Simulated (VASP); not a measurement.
# LiMg8 in VASP: relaxation of the atoms with LDA

Aim: the relaxation of the atoms of LiMg8 with LDA.

Program: VASP 6.6.1. These are calculated values, not measurements. Logs are shortened: lines on timing, memory, paths and dates and some standing lists are left out, and cuts for length are marked.

**1. The cell of the first run**

The cell holds a slab with vacuum, 9 atoms: a = 6.293 Å, b = 5.039 Å, c = 19.085 Å, α = 90.00°, β = 90.00°, γ = 90.00°.

**2. Relaxation of the atoms, LDA**

INCAR

```
  PREC = Accurate
  ENCUT = 520
  EDIFF = 1E-7
  ISMEAR = 0
  SIGMA = 0.1
  LREAL = F
  LASPH = T
  NELM = 100
  ALGO = Fast
  ISIF = 2
  LWAVE = F
  LCHARG = F
  LDIPOL = T
  IDIPOL = 3
  DIPOL = 0.5 0.5 0.327
  GGA = CA
  IBRION = 2
  NSW = 36
  EDIFFG = -0.025
```

KPOINTS

```
Automatic mesh
0
Gamma
  4 5 1
```

POSCAR

```
LiMg8
1.0
    6.2932257366      0.0000000000      0.0000000000
    0.0000000000      5.0388886594      0.0000000000
    0.0000000000      0.0000000000     19.0846137325
Mg Li
8 1
Selective dynamics
Direct
    0.0000000000      0.7500000000      0.2095929242  F F F
    0.5000000000      0.7500000000      0.2095929242  F F F
    0.2500000000      0.2500000000      0.2571887995  F F F
    0.7500000000      0.2500000000      0.2571887995  F F F
    0.2500000000      0.7500000000      0.3565915112  F F F
    0.7500000000      0.7500000000      0.3565915112  F F F
    0.0000000000      0.2500000000      0.3974203428  F F F
    0.5000000000      0.2500000000      0.3974203428  F F F
    0.2500000000      0.6250000000      0.5019750727  F F T
```

Potentials or basis: VASP PAW LDA potentials, release 64 (Mg, Li_sv).

On the command line:

```bash
$ cat potpaw_LDA.64/Mg/POTCAR potpaw_LDA.64/Li_sv/POTCAR > POTCAR
$ mpirun -np 1 vasp_std > vasp.out
```

OUTCAR:

```text
PREC = Accurate
   ENCUT = 520
   EDIFF = 1E-7
   ISMEAR = 0
   LREAL = F
   LASPH = T
   NELM = 100
   ISIF = 2
   GGA = CA
   IBRION = 2
   NSW = 36
   EDIFFG = -0.025

 ion  position               nearest neighbor table
   1  0.000  0.750  0.210-   3 3.11   4 3.11   3 3.11   4 3.11   2 3.15   2 3.15   6 3.22   5 3.22

   2  0.500  0.750  0.210-   3 3.11   4 3.11   3 3.11   4 3.11   1 3.15   1 3.15   6 3.22   5 3.22

   3  0.250  0.250  0.257-   7 3.10   8 3.10   1 3.11   2 3.11   1 3.11   2 3.11   4 3.15   4 3.15
                             5 3.15   5 3.15
   4  0.750  0.250  0.257-   7 3.10   8 3.10   1 3.11   2 3.11   1 3.11   2 3.11   3 3.15   3 3.15
                             6 3.15   6 3.15
   5  0.250  0.750  0.357-   9 2.85   8 3.07   7 3.07   7 3.07   8 3.07   6 3.15   6 3.15   3 3.15
                             3 3.15   2 3.22   1 3.22
   6  0.750  0.750  0.357-   7 3.07   8 3.07   7 3.07   8 3.07   5 3.15   5 3.15   4 3.15   4 3.15
                             1 3.22   2 3.22
   7  0.000  0.250  0.397-   5 3.07   6 3.07   5 3.07   6 3.07   3 3.10   4 3.10   8 3.15   8 3.15

   8  0.500  0.250  0.397-   5 3.07   6 3.07   5 3.07   6 3.07   3 3.10   4 3.10   7 3.15   7 3.15

   9  0.250  0.625  0.502-   5 2.85

  LATTYP: Found a simple orthorhombic cell.
 ALAT       =     5.0388886594
 B/A-ratio  =     1.2489312946
 C/A-ratio  =     3.7874648603

  Lattice vectors:

 A1 = (   0.0000000000,  -5.0388886594,   0.0000000000)
 A2 = (   6.2932257366,   0.0000000000,   0.0000000000)
 A3 = (   0.0000000000,   0.0000000000,  19.0846137325)

Analysis of symmetry for initial positions (statically):
=====================================================================
 Subroutine PRICEL returns:
 Original cell was already a primitive cell.

 Routine SETGRP: Setting up the symmetry group for a
 simple orthorhombic supercell.

 Subroutine GETGRP returns: Found  2 space group operations
 (whereof  1 operations were pure point group operations)
 out of a pool of  8 trial point group operations.

The static configuration has the point symmetry C_1 .
 The point group associated with its full space group is C_1h.

Analysis of symmetry for dynamics (positions and initial velocities):
=====================================================================
 Subroutine PRICEL returns:
 Original cell was already a primitive cell.

 Routine SETGRP: Setting up the symmetry group for a
 simple orthorhombic supercell.

 Subroutine GETGRP returns: Found  2 space group operations
 (whereof  1 operations were pure point group operations)
 out of a pool of  8 trial point group operations.

The dynamic configuration has the point symmetry C_1 .
 The point group associated with its full space group is C_1h.

Analysis of constrained symmetry for selective dynamics:
=====================================================================
 Subroutine PRICEL returns:
 Original cell was already a primitive cell.

 Routine SETGRP: Setting up the symmetry group for a
 simple orthorhombic supercell.

 Subroutine GETGRP returns: Found  2 space group operations
 (whereof  1 operations were pure point group operations)
 out of a pool of  8 trial point group operations.

The constrained configuration has the point symmetry C_1 .
 The point group associated with its full space group is C_1h.

 Subroutine INISYM returns: Found  2 space group operations
 (whereof  1 operations are pure point group operations),
 and found     1 'primitive' translations

----------------------------------------------------------------------------------------

                                     Primitive cell

  volume of cell :     605.1896

  direct lattice vectors                    reciprocal lattice vectors
     6.293225737  0.000000000  0.000000000     0.158901022  0.000000000  0.000000000
     0.000000000  5.038888659  0.000000000     0.000000000  0.198456459  0.000000000
     0.000000000  0.000000000 19.084613732     0.000000000  0.000000000  0.052398231

  length of vectors
     6.293225737  5.038888659 19.084613732     0.158901022  0.198456459  0.052398231

[... 47 lines left out ...]
 Found      9 irreducible k-points:

 Following reciprocal coordinates:
            Coordinates               Weight
  0.000000  0.000000  0.000000      1.000000
  0.250000  0.000000  0.000000      2.000000
  0.500000  0.000000  0.000000      1.000000
  0.000000  0.200000  0.000000      2.000000
  0.250000  0.200000  0.000000      4.000000
  0.500000  0.200000  0.000000      2.000000
  0.000000  0.400000  0.000000      2.000000
  0.250000  0.400000  0.000000      4.000000
  0.500000  0.400000  0.000000      2.000000
   k-points           NKPTS =      9   k-points in BZ     NKDIM =      9   number of bands    NBANDS=     14
   number of dos      NEDOS =    301   number of ions     NIONS =      9
   total plane-waves  NPLWV = 276480
   dimension x,y,z NGX =    48 NGY =   40 NGZ =  144
   dimension x,y,z NGXF=    96 NGYF=   80 NGZF=  288
   ions per type =               8   1
   NGX,Y,Z   is equivalent  to a cutoff of  12.68, 13.20, 12.54 a.u.
   NGXF,Y,Z  is equivalent  to a cutoff of  25.36, 26.39, 25.09 a.u.
 SYSTEM =  unknown system
   PREC   = accura    normal or accurate (medium, high low for compatibility)
   ISTART =      0    job   : 0-new  1-cont  2-samecut
   ICHARG =      2    charge: 1-file 2-atom 10-const
   ISPIN  =      1    spin polarized calculation?
   LNONCOLLINEAR =      F non collinear calculations
   LSORBIT =      F    spin-orbit coupling
   LASPH  =      T    aspherical Exc in radial PAW
   ENCUT  =  520.0 eV  38.22 Ry    6.18 a.u.  11.70  9.37 35.48*2*pi/ulx,y,z
   NELM   =    100;   NELMIN=  2; NELMDL= -5     # of ELM steps
   EDIFF  = 0.1E-06   stopping-criterion for ELM
   LREAL  =      F    real-space projection
   EDIFFG = -.3E-01   stopping-criterion for IOM
   NSW    =     36    number of steps for IOM
   IBRION =      2    ionic relax: 0-MD 1-quasi-New 2-CG
   NFREE  =      1    steps in history (QN), initial steepest desc. (CG)
   ISIF   =      2    stress and relaxation
   ISYM   =      2    0-nonsym 1-usesym 2-fastsym
   POTIM  = 0.5000    time-step for ionic-motion
   TEBEG  =    0.0;   TEEND  =   0.0 temperature during run
   PSTRESS=    0.0 pullay stress
   NELECT =      19.0000    total number of electrons
   NUPDOWN=      -1.0000    fix difference up-down
   EMIN   =  10.00;   EMAX   =-10.00  energy-range for DOS
   EFERMI =   0.00;   METHOD = LEGACY
   ISMEAR =     0;   SIGMA  =   0.10  broadening in eV -4-tet -1-fermi 0-gaus
   EFERMI_NEDOS =   21; number of points for ismear=-14 and -15
   IALGO  =     68    algorithm
   IMIX   =      4    mixing-type and parameters
     AMIX     =   0.40;   BMIX     =  1.00
     AMIX_MAG =   1.60;   BMIX_MAG =  1.00
  volume/ion in A,a.u.               =      67.24       453.78
  Fermi-wavevector in a.u.,A,eV,Ry     =   0.516451  0.975950  3.628964  0.266721
  Thomas-Fermi vector in A             =   1.532387
   LORBIT       =      0    0 simple, 1 ext, 2 COOP (PROOUT), +10 PAW based schemes
   GGA     = CA    functional components
   LHFCALC =     F    Hartree Fock is set to
   AEXX    =    0.0000 exact exchange contribution
   IVDW    =     0    specifies the selected vdW correction
   LEPSILON=     F    determine dielectric tensor
   LRPA    =     F    only Hartree local field effects (RPA)
 conjugate gradient relaxation of ions
 non-spin polarized calculation
 RMM-DIIS sequential band-by-band and
 Gauss-broadening in eV      SIGMA  =   0.10
  energy-cutoff  :      520.00
  volume of cell :      605.19
 maximum number of plane-waves:     16352
 NGX is ok and might be reduce to    48

--------------------------------------- Ionic step        1  -------------------------------------------

 number of electron      19.0000002 magnetization

 Free energy of the ion-electron system (eV)
  ---------------------------------------------------
  ext. energy  EPLUGINS =         0.00000000
  ---------------------------------------------------
  free energy    TOTEN  =       -13.56951202 eV

  energy without entropy =      -13.55865612  energy(sigma->0) =      -13.56408407

------------------------ aborting loop because EDIFF is reached ----------------------------------------

  FORCE on cell =-STRESS in cart. coord.  units (eV):
  Direction    XX          YY          ZZ          XY          YZ          ZX
  --------------------------------------------------------------------------------------
  -------------------------------------------------------------------------------------
  Total       -2.7438237     -3.1542961     -1.6670850      0.0000000      0.2159633      0.0000000
  in kB       -7.2639917     -8.3506753     -4.4134366      0.0000000      0.5717406      0.0000000
  external PRESSURE =      -6.6760345 kB  Pullay stress =       0.0000000 kB
[... 159 lines left out ...]
--------------------------------------- Ionic step        5  -------------------------------------------

 number of electron      18.9999995 magnetization

 dipolmoment           0.000000      0.000000     -0.221635 electrons x Angstroem

 Free energy of the ion-electron system (eV)
  ---------------------------------------------------
  ext. energy  EPLUGINS =         0.00000000
  ---------------------------------------------------
  free energy    TOTEN  =       -13.59945304 eV

  energy without entropy =      -13.59015970  energy(sigma->0) =      -13.59480637

 E-fermi :  -1.3018     XC(G=0):  -3.7946

 val. band max:       -1.3100945489   @ k =   0.5000   0.0000   0.0000
 cond. band min:      -1.2402207036   @ k =   0.5000   0.0000   0.0000
 fundamental gap:      0.0698738453
 Fermi energy:        -1.3018135228

 k-point     1 :       0.0000    0.0000    0.0000
  band No.  band energies     occupation
      1     -48.5338      2.00000
      2      -7.5530      2.00000
      3      -5.4679      2.00000
      4      -3.9157      2.00000
      5      -3.7852      2.00000
      6      -2.8266      2.00000
      7      -2.1366      2.00000
      8      -1.9429      2.00000
      9      -1.7085      2.00000
     10      -1.4362      1.94269
     11      -0.8056      0.00000
     12      -0.2551      0.00000
     13       0.5140      0.00000
     14       0.5453      0.00000
[... 124 lines left out ...]
      3      -5.6600      2.00000
      4      -4.6001      2.00000
      5      -4.5388      2.00000
      6      -3.6954      2.00000
      7      -3.4679      2.00000
      8      -2.6175      2.00000
      9      -2.3735      2.00000
     10      -1.1764      0.07616
     11      -0.8702      0.00000
     12      -0.2353      0.00000
     13       0.1848      0.00000
     14       0.7145      0.00000

------------------------ aborting loop because EDIFF is reached ----------------------------------------

 vacuum level on the upper side and lower side of the slab       (xc-potential included)        -0.628         0.599

  FORCE on cell =-STRESS in cart. coord.  units (eV):
  Direction    XX          YY          ZZ          XY          YZ          ZX
  --------------------------------------------------------------------------------------
  -------------------------------------------------------------------------------------
  Total       -2.8894492     -3.0550460     -0.7481981      0.0000000      0.2160058      0.0000000
  in kB       -7.6495202     -8.0879209     -1.9807778      0.0000000      0.5718532      0.0000000
  external PRESSURE =      -5.9060729 kB  Pullay stress =       0.0000000 kB
[... 24 lines left out ...]
  FREE ENERGIE OF THE ION-ELECTRON SYSTEM (eV)
  ---------------------------------------------------
  free  energy   TOTEN  =       -13.5994530394 eV

  energy  without entropy=      -13.5901596973  energy(sigma->0) =      -13.59480637

 reached required accuracy - stopping structural energy minimisation

 vacuum level on the upper side and lower side of the slab         1.167         2.433
```

It took 10 min on 1 thread of Oxide Virtual Turin-like, shared host; peak memory 0.43 GiB.

What came out:

```
Free energy               : -13.5995 eV
Energy gained by relaxing : 3.3 meV/atom
Ionic steps               : 5
Band gap on the k mesh    : zero (an odd number of electrons rules out a gap without spin polarisation)
```

The path:
| step | energy change (eV) | largest force on free atoms (eV/Å) | pressure (GPa) |
| --- | --- | --- | --- |
| 1 | 0.0000 | 0.3276 | -0.67 |
| 2 | -0.0050 | 0.3018 | -0.66 |
| 3 | -0.0174 | 0.2217 | -0.64 |
| 4 | -0.0297 | 0.0322 | -0.60 |
| 5 | -0.0299 | 0.0026 | -0.59 |

Final structure:
```
Mg Li
1.0
     6.29323    0.00000    0.00000
     0.00000    5.03889    0.00000
     0.00000    0.00000   19.08461
Mg Li
8 1
Cartesian
  0.0000 3.7792 4.0000
  3.1466 3.7792 4.0000
  1.5733 1.2597 4.9083
  4.7199 1.2597 4.9083
  1.5733 3.7792 6.8054
  4.7199 3.7792 6.8054
  0.0000 1.2597 7.5846
  3.1466 1.2597 7.5846
  1.5733 3.1493 9.4059
```

Levels at points of the mesh, in eV from the Fermi level:
```tsv
k point	band 6	band 7	band 8	band 9	band 10	band 11	band 12	band 13	band 14
(0.00, 0.00, 0.00)	-1.52	-0.83	-0.64	-0.41	-0.13	0.50	1.05	1.82	1.85
(0.50, 0.00, 0.00)	-0.76	-0.48	-0.01	0.06	0.67	0.76	1.11	1.53	1.67
```

Caveat: the cutoff is under 1.25 times the usual one of these potentials, so pressure, stress and relaxed cells hold a basis-set (Pulay) error.

The gap in the log of VASP goes by the Fermi energy; the results here count the filled bands.